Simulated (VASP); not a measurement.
Here is a VASP 6.6.1 calculation.

Contents of INCAR:

```
PREC = Accurate ; ENCUT = 600
EDIFF = 1E-6 ; ISMEAR = 0
SIGMA = 0.1 ; LREAL = False
LASPH = True ; NELM = 200
ALGO = Normal ; ISIF = 2
LWAVE = False ; LCHARG = False
LNONCOLLINEAR = True ; MAGMOM = 0 0 1.689 0 0 1.689
LORBIT = 11 ; LMAXMIX = 4
GGA = PE ; NBANDS = 30
GGA_COMPAT = False
```

File KPOINTS:

```
regular mesh
0
Gamma
  6 6 4
```

Contents of POSCAR:

```
Co
1.0
    2.4998861189      0.0000000000      0.0000000000
   -1.2499430594      2.1649648855      0.0000000000
    0.0000000000      0.0000000000      4.0574537765
Co
2
Direct
    0.3333333333      0.6666666667      0.2500000000
    0.6666666667      0.3333333333      0.7500000000
```

Potentials or basis: VASP PAW PBE potentials, release 64 (Co).

Run with:

```console
$ cat potpaw_PBE.64/Co/POTCAR > POTCAR
$ mpirun -np 1 vasp_ncl > vasp.out
```

Q: What does it give for the net moment?

A: 3.23 μB per cell.

Q: What does it give for the band gap on the k mesh?

A: Zero (bands 18 and 19 overlap by 2.16 eV).

Moments on the atoms (μB; x, y, z):
```
Co  0.00 0.00 1.64
Co  0.00 0.00 1.64
```

Caveat: the k points lie up to 0.48 Å⁻¹ apart, too coarse for converged energies and pressures of a metal.

Time and hardware: the PBE single point behind this (2 atoms in its input) took 6.1 min on one MPI rank of Intel Xeon 8481C. The host was shared with other jobs.
